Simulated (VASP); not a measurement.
**Rh: single point with LDA**

The system is Rh.

```xyz
2
Lattice="2.7310 0.0000 0.0000 -1.3655 2.3651 0.0000 0.0000 0.0000 4.4285" Properties=species:S:1:pos:R:3 pbc="T T T"
Rh    1.3655    0.4884    3.3214
Rh    0.0000    1.5767    1.1071
```

This cell differs from its parent crystal: atom 1 (Rh) moved by (-0.300, +0.000) A along y and z.

```yaml
Program: VASP 6.6.1
Task: single point
Functional: LDA
Potentials_or_basis: VASP PAW LDA potentials, release 64 (Rh_pv)
Cutoff: 520 eV
k_mesh: 21 × 21 × 12
Occupations: gaussian, width 0.15 eV
Spin: no spin polarisation
Dipole_correction: no
Further_INCAR_settings: ALGO = Fast; EDIFF = 1e-07; NBANDS = 22
```

| Item | Value |
| --- | --- |
| Pressure | -15.7 GPa |
| Largest force | 1.062 eV/Å |
| Band gap on the k mesh | zero (bands 15 and 16 overlap by 2.41 eV) |

Forces in eV/Å, atoms in the order of the input:
```
Rh   0.000  1.062  0.000
Rh   0.000 -1.062  0.000
```

Stress tensor (GPa, compression positive):
```
-19.80   0.00   0.00
  0.00 -14.25   0.00
  0.00   0.00 -12.94
```

Levels at points of the mesh, in eV from the Fermi level:
```
           k point  band 11  band 12  band 13  band 14  band 15  band 16  band 17  band 18  band 19  band 20
(0.00, 0.00, 0.00)    -2.69    -2.56    -2.24    -2.01    -1.01    -0.60     0.58     0.73     8.23    15.82
(0.00, 0.00, 0.50)    -3.02    -3.02    -2.70    -2.70    -0.60    -0.60    -0.23    -0.23    14.62    14.62
```

Run time: 6.1 min on 1 thread of Oxide Virtual Turin-like Processor, with other jobs on the host, peak memory 0.43 GiB.

Caveat: the cell differs from its parent crystal (atom 1 (Rh) moved by (-0.300, +0.000) A along y and z); the stress differs along the axes, from -20 to -13 GPa; forces of over 1 eV/Å act on the atoms, so gaps and moduli don't describe the material at rest.
